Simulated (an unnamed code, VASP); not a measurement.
One calculation of Zn, two programs

Contents of INCAR:

```
SYSTEM = Zn
PREC = Accurate
ENCUT = 520
EDIFF = 1E-7
ISMEAR = 0
SIGMA = 0.15
LREAL = .FALSE.
LASPH = .TRUE.
NELM = 60
ALGO = Fast
ISIF = 2
LWAVE = .FALSE.
LCHARG = .FALSE.
GGA = CA
NBANDS = 12
```

The input KPOINTS:

```
regular mesh
0
G
  22 22 22
  0 0 0
```

File POSCAR:

```
Zn
1.0
   -1.3177516261      1.5257029365      1.5257029365
    1.5257029365     -1.3177516261      1.5257029365
    1.5257029365      1.5257029365     -1.3177516261
Zn
1
Direct
    0.0000000000      0.0000000000      0.0000000000
```

Input for the unnamed code:

```yaml
crystal:
  lattice:
    - [-1.3177516261, 1.5257029365, 1.5257029365]
    - [1.5257029365, -1.3177516261, 1.5257029365]
    - [1.5257029365, 1.5257029365, -1.3177516261]
  atoms:
    - { symbol: Zn, position: [0.0, 0.0, 0.0] }
basis:
  ecutwfc: 520.0
kpoints:
  mp_grid: { grid: [22, 22, 22] }
hamiltonian:
  xc: lda
  pseudopotentials: { kind: paw }
scf:
  occupations: { method: gaussian, width: 0.15 }
output:
  forces: true
  stress: true
  eigenvalues: true
```

Alike in both runs: task single point; functional LDA; k mesh 22 × 22 × 22; occupations gaussian, width 0.15 eV; no spin polarisation.

```csv
,VASP,unnamed code
version,VASP 6.6.1,unnamed code
potentials or method,"VASP PAW LDA potentials, release 64 (Zn)","scalar-relativistic, plane waves, PAW"
plane-wave cutoff (eV),520,520
valence electrons in the cell,12,12
```

```csv
,VASP,unnamed code,unnamed code less VASP
gap on the k mesh at the Fermi level (eV),none,none,-
pressure (GPa),1.8,1.1,-0.71
"traceless stress, the component that is largest in VASP (GPa)",-2.41,-2.27,+0.139
```

LDA's correlation is that of Perdew and Zunger in VASP and of Perdew and Wang (1992) in the unnamed code. A gap of «none» marks a metal or a gap that the smearing closes.

Time and hardware:

- unnamed code: 19 s of wall time on 1 thread of an Arm Neoverse N1, started by `dft run input.yaml --threads 1 --pin off --max-ram 2048MiB --backend cpu --events-out ev --progress --plain --runs-dir out`.

Each time is that of a single run on a shared host, so it is rough. A run may also have computed things that aren't shown. The unnamed code was a development build. These times show the scale of the cost.
